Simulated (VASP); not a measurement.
A run of VASP 6.6.1 is set up as follows.

The input INCAR:

```
SYSTEM = CoO
ALGO = Normal
EDIFF = 1E-6
ENCUT = 520
GGA = PE
ISIF = 2
ISMEAR = -1
LASPH = .TRUE.
LCHARG = .FALSE.
LDAU = .TRUE.
LDAUJ = 0 0
LDAUL = 2 -1
LDAUPRINT = 1
LDAUTYPE = 2
LDAUU = 3.3 0
LMAXMIX = 4
LREAL = .FALSE.
LWAVE = .FALSE.
NBANDS = 23
NELM = 150
PREC = Accurate
SIGMA = 0.05
```

File KPOINTS:

```
k-points
0
G
  5 10 10
  0 0 0
```

Contents of POSCAR:

```
CoO
1.0
    0.0000000000      4.2630000000      4.2630000000
    2.1315000000      0.0000000000      2.1315000000
    2.1315000000      2.1315000000      0.0000000000
Co O
2 2
Direct
    0.0000000000      0.0000000000      0.0000000000
    0.5000000000      0.0000000000      0.0000000000
    0.2500000000      0.5000000000      0.5000000000
    0.7500000000      0.5000000000      0.5000000000
```

Potentials or basis: VASP PAW PBE potentials, release 64 (Co, O).

Run with:

```console
$ cat potpaw_PBE.64/Co/POTCAR potpaw_PBE.64/O/POTCAR > POTCAR
$ mpirun -np 1 vasp_std > vasp.out
```

Question: What does it give for the band gap on the k mesh?

Answer: Zero (bands 15 and 16 overlap by 1.13 eV).

Question: Estimate the pressure.

Answer: -19.7 GPa.

Eigenvalues of the final occupation matrices:
```csv
site,spin,trace,eigenvalues
site 1 d,1,3.68,0.40 0.40 0.96 0.96 0.96
site 1 d,2,3.68,0.40 0.40 0.96 0.96 0.96
site 2 d,1,3.68,0.40 0.40 0.96 0.96 0.96
site 2 d,2,3.68,0.40 0.40 0.96 0.96 0.96
```

Caveat: the cell stands under tension; the run has no spin polarisation; U without spin polarisation on a metal has little footing. Spin polarisation is off, so any magnetic state and its effect on volume and gap are missing.

Cost: the PBE+U single point behind this (4 atoms in its input) needed 77 s of wall time on one MPI rank of Intel Xeon 8259CL. The host was shared with other jobs.
